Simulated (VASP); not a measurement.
Cs3BPb4Br12 (a cell with a defect), 40 atoms in the cell. The cell holds a defect, 40 atoms: a = 11.763 Å, b = 11.763 Å, c = 11.763 Å, α = 90.00°, β = 90.00°, γ = 90.00°. 

* Program: VASP 6.6.1
* Task: single point
* Functional: PBEsol
* Potentials or basis: VASP PAW PBE potentials, release 64 (Cs_sv, B, Pb_d, Br)
* Cutoff: 520 eV
* k mesh: 1 × 1 × 1, shifted
* Occupations: fermi-dirac, width 0.05 eV
* Spin: no spin polarisation
* Dipole correction: no
* Further INCAR settings: LREAL = Auto; ALGO = Normal; EDIFF = 1e-06; NBANDS = 196; ISYM = 0

Potentials or basis: VASP PAW PBE potentials, release 64 (Cs_sv, B, Pb_d, Br).

The run is started by

```sh
$ cat potpaw_PBE.64/Cs_sv/POTCAR potpaw_PBE.64/B/POTCAR potpaw_PBE.64/Pb_d/POTCAR potpaw_PBE.64/Br/POTCAR > POTCAR
$ mpirun -np 1 vasp_std > vasp.out
```

Hardware: 1 thread of Oxide Virtual Turin-like Processor (shared host).

Problem. Estimate the wall time of this run.

Solution. Run time: 85 min on 1 thread of Oxide Virtual Turin-like Processor, with other jobs on the host, peak memory 1.8 GiB. Counts: scf iterations 20, k points 4.
